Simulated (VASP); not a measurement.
# Si4IrPt (F-43m) in VASP: further runs, part 2 of 2

VASP 6.6.1. The steps go on from the part before.

### 3 Relaxation of cell and atoms, PBE

Contents of INCAR:

```
SYSTEM = Si4IrPt
ALGO = Normal
EDIFF = 1E-7
EDIFFG = -0.04
ENCUT = 500
GGA = PE
GGA_COMPAT = .FALSE.
IBRION = 2
ISIF = 3
ISMEAR = 0
LASPH = .TRUE.
LCHARG = .FALSE.
LREAL = .FALSE.
LWAVE = .FALSE.
NELM = 120
NELMIN = 4
NSW = 90
PREC = Accurate
SIGMA = 0.1
```

Contents of KPOINTS:

```
k-points
0
G
  4 4 4
  0 0 0
```

Contents of POSCAR:

```
Si4IrPt
1.0
    0.0000000000      3.6771146100      3.6771146100
    3.6771146100      0.0000000000      3.6771146100
    3.6771146100      3.6771146100      0.0000000000
Si Ir Pt
4 1 1
Direct
    0.3750000000      0.3750000000      0.8750000000
    0.3750000000      0.8750000000      0.3750000000
    0.8750000000      0.3750000000      0.3750000000
    0.3750000000      0.3750000000      0.3750000000
    0.0000000000      0.0000000000      0.0000000000
    0.7500000000      0.7500000000      0.7500000000
```

Potentials or basis: VASP PAW PBE potentials, release 64 (Si, Ir, Pt).

Launch:

```console
$ cat potpaw_PBE.64/Si/POTCAR potpaw_PBE.64/Ir/POTCAR potpaw_PBE.64/Pt/POTCAR > POTCAR
$ mpirun -np 1 vasp_std > vasp.out
```

Wall time 2 min (1 thread of Intel Xeon 8481C, shared host); peak memory 0.25 GiB.

Results (log left out):

| Item | Value |
| --- | --- |
| Free energy | -34.1024 eV |
| Relaxed volume | 14.23 Å³/atom |
| Relaxed cell | a = 4.943 Å, b = 4.943 Å, c = 4.943 Å, α = 60.00°, β = 60.00°, γ = 60.00° |
| Space group after relaxing (to 0.1 Å) | F-43m (No. 216) |
| Energy gained by relaxing | 136.8 meV/atom |
| Ionic steps | 3 |
| Pressure after relaxing | -0.1 GPa |
| Band gap on the k mesh | zero (an odd number of electrons rules out a gap without spin polarisation) |

The path:
| step | energy change (eV) | largest force (eV/Å) | pressure (GPa) | volume (Å³) |
| --- | --- | --- | --- | --- |
| 1 | 0.0000 | 0.1247 | -15.71 | 99.44 |
| 2 | -0.4463 | 0.1767 | 17.50 | 77.84 |
| 3 | -0.8209 | 0.0126 | -0.10 | 85.39 |

Final structure:
```
Si Ir Pt
1.0
     0.00000    3.49510    3.49510
     3.49510    0.00000    3.49510
     3.49510    3.49510    0.00000
Si Ir Pt
4 1 1
Cartesian
  4.3709 4.3709 2.6193
  4.3709 2.6193 4.3709
  2.6193 4.3709 4.3709
  2.6193 2.6193 2.6193
  0.0000 0.0000 0.0000
  5.2427 5.2427 5.2427
```

Levels at points of the mesh, in eV from the Fermi level:
```tsv
k point	band 14	band 15	band 16	band 17	band 18	band 19	band 20	band 21
(0.00, 0.00, 0.00)	-1.83	-1.76	-1.76	0.45	0.45	0.45	1.55	1.55
(0.50, 0.00, 0.00)	-1.48	-1.48	-0.67	-0.67	-0.59	0.65	1.74	1.80
(0.50, 0.50, 0.00)	-2.63	-1.64	-1.14	1.24	1.24	1.87	2.00	2.81
```

Caveat: the k points lie up to 0.39 Å⁻¹ apart in the final cell, too coarse for converged energies and pressures of a metal; spin-orbit coupling is left out, which moves the levels of the heavy elements; an odd number of electrons without spin polarisation forces a metal; a magnetic or distorted state may lie lower.

### 4 Single point, PBE

This run uses another cell than the first one, of 14.28 Å³/atom.

Contents of INCAR:

```
SYSTEM = Si4IrPt
  ALGO = Normal
  EDIFF = 1E-6
  ENCUT = 500
  GGA = PE
  GGA_COMPAT = .False.
  ISIF = 2
  ISMEAR = 0
  LASPH = .True.
  LCHARG = .False.
  LREAL = .False.
  LWAVE = .False.
  NBANDS = 26
  NELM = 120
  PREC = Accurate
  SIGMA = 0.1
```

Contents of KPOINTS:

```
k-points
0
Gamma
  10 10 10
  0 0 0
```

Contents of POSCAR:

```
Si4IrPt
1.0
    0.0000000000      3.4992266264      3.4992266264
    3.4992266264      0.0000000000      3.4992266264
    3.4992266264      3.4992266264      0.0000000000
Si Ir Pt
4 1 1
Direct
    0.6252767733      0.6252767733      0.6252767733
    0.1241696801      0.6252767733      0.6252767733
    0.6252767733      0.6252767733      0.1241696801
    0.6252767733      0.1241696801      0.6252767733
    0.0000000000      0.0000000000      0.0000000000
    0.2500000000      0.2500000000      0.2500000000
```

Potentials or basis: VASP PAW PBE potentials, release 64 (Si, Ir, Pt).

Launch:

```console
$ cat potpaw_PBE.64/Si/POTCAR potpaw_PBE.64/Ir/POTCAR potpaw_PBE.64/Pt/POTCAR > POTCAR
$ mpirun -np 1 vasp_std > vasp.out
```

OUTCAR:

```text
SYSTEM = Si4IrPt
   EDIFF = 1E-6
   ENCUT = 500
   GGA = PE
   ISIF = 2
   ISMEAR = 0
   LASPH = .True.
   LREAL = .False.
   NELM = 120
   PREC = Accurate

 ion  position               nearest neighbor table
   1  0.625  0.625  0.625-   2 2.47   3 2.47   4 2.47   3 2.48   4 2.48   2 2.48   5 2.90   5 2.90
                             5 2.90   6 2.90   6 2.90   6 2.90
   2  0.124  0.625  0.625-   1 2.47   3 2.47   4 2.47   1 2.48   3 2.48   4 2.48   5 2.90   5 2.90
                             5 2.90   6 2.90   6 2.90   6 2.90
   3  0.625  0.625  0.124-   1 2.47   2 2.47   4 2.47   1 2.48   4 2.48   2 2.48   5 2.90   5 2.90
                             5 2.90   6 2.90   6 2.90   6 2.90
   4  0.625  0.124  0.625-   1 2.47   2 2.47   3 2.47   3 2.48   1 2.48   2 2.48   5 2.90   5 2.90
[... 908 lines left out ...]
  Total       -0.0305426     -0.0305426     -0.0305426     -0.0000000      0.0000000     -0.0000000
  in kB       -0.5710452     -0.5710452     -0.5710452     -0.0000000      0.0000000     -0.0000000
  external PRESSURE =      -0.5710452 kB  Pullay stress =       0.0000000 kB

 VOLUME and BASIS-vectors are now :
 -----------------------------------------------------------------------------
  energy-cutoff  :      500.00
  volume of cell :       85.69
      direct lattice vectors                 reciprocal lattice vectors
     0.000000000  3.499226626  3.499226626    -0.142888716  0.142888716  0.142888716
     3.499226626  0.000000000  3.499226626     0.142888716 -0.142888716  0.142888716
     3.499226626  3.499226626  0.000000000     0.142888716  0.142888716 -0.142888716

 POSITION                                       TOTAL-FORCE (eV/Angst)
 -----------------------------------------------------------------------------------
      4.37597      4.37597      4.37597         0.001300      0.001300      0.001300
      4.37597      2.62248      2.62248         0.001300     -0.001300     -0.001300
      2.62248      2.62248      4.37597        -0.001300     -0.001300      0.001300
      2.62248      4.37597      2.62248        -0.001300      0.001300     -0.001300
      0.00000      0.00000      0.00000         0.000000     -0.000000     -0.000000
      1.74961      1.74961      1.74961         0.000000     -0.000000     -0.000000
 -----------------------------------------------------------------------------------
    total drift:                                0.000000      0.000000     -0.000000

  FREE ENERGIE OF THE ION-ELECTRON SYSTEM (eV)
  ---------------------------------------------------
  free  energy   TOTEN  =       -34.0224171268 eV

  energy  without entropy=      -34.0071602056  energy(sigma->0) =      -34.01478867
```

Run time: 87 s. Hardware: 1 thread of Intel Xeon (Emerald Rapids), shared host; peak memory 0.27 GiB.

Results:

```yaml
Free_energy: -34.0224 eV
Pressure: -0.1 GPa
Band_gap_on_the_k_mesh: zero (an odd number of electrons rules out a gap without spin polarisation)
```

Forces on the atoms (eV/Å):
```
Si   0.001  0.001  0.001
Si   0.001 -0.001 -0.001
Si  -0.001 -0.001  0.001
Si  -0.001  0.001 -0.001
Ir   0.000  0.000  0.000
Pt   0.000  0.000  0.000
```

Levels at points of the mesh, in eV from the Fermi level:
```tsv
k point	band 14	band 15	band 16	band 17	band 18	band 19	band 20	band 21	band 22	band 23
(0.00, 0.00, 0.00)	-1.78	-1.72	-1.72	0.48	0.48	0.48	1.60	1.60	1.60	2.68
(0.50, 0.00, 0.00)	-1.43	-1.43	-0.64	-0.64	-0.54	0.68	1.68	1.84	1.84	2.14
(0.50, 0.50, 0.00)	-2.59	-1.59	-1.10	1.28	1.28	1.90	2.03	2.83	2.83	2.90
```

Caveat: spin-orbit coupling is left out, which moves the levels of the heavy elements; an odd number of electrons without spin polarisation forces a metal; a magnetic or distorted state may lie lower.

### 5 The runs side by side

```tsv
task	cell	k mesh	gap on the mesh (eV)	pressure (GPa)
single point	a = 5.200 Å, angles 60.0°, 6 atoms, atomic positions A	4 × 4 × 4	none	-15.7
relaxation of cell and atoms	relaxed from a = 5.200 Å, angles 60.0°, 6 atoms, atomic positions A	4 × 4 × 4	none	-0.1
single point	a = 4.949 Å, angles 60.0°, 6 atoms, atomic positions B	10 × 10 × 10	none	-0.1
```

Alike in all rows: level PBE; potentials or basis VASP PAW PBE potentials, release 64 (Si, Ir, Pt); no spin polarisation; cutoff (eV) 500; smearing gaussian 0.1 eV.

Caveats: some runs use coarse meshes; spin-orbit coupling is left out, which moves the levels of the heavy elements; an odd number of electrons without spin polarisation forces a metal; a magnetic or distorted state may lie lower.

Total energies depend on the potentials used, so only differences within one code and one set of settings carry meaning.
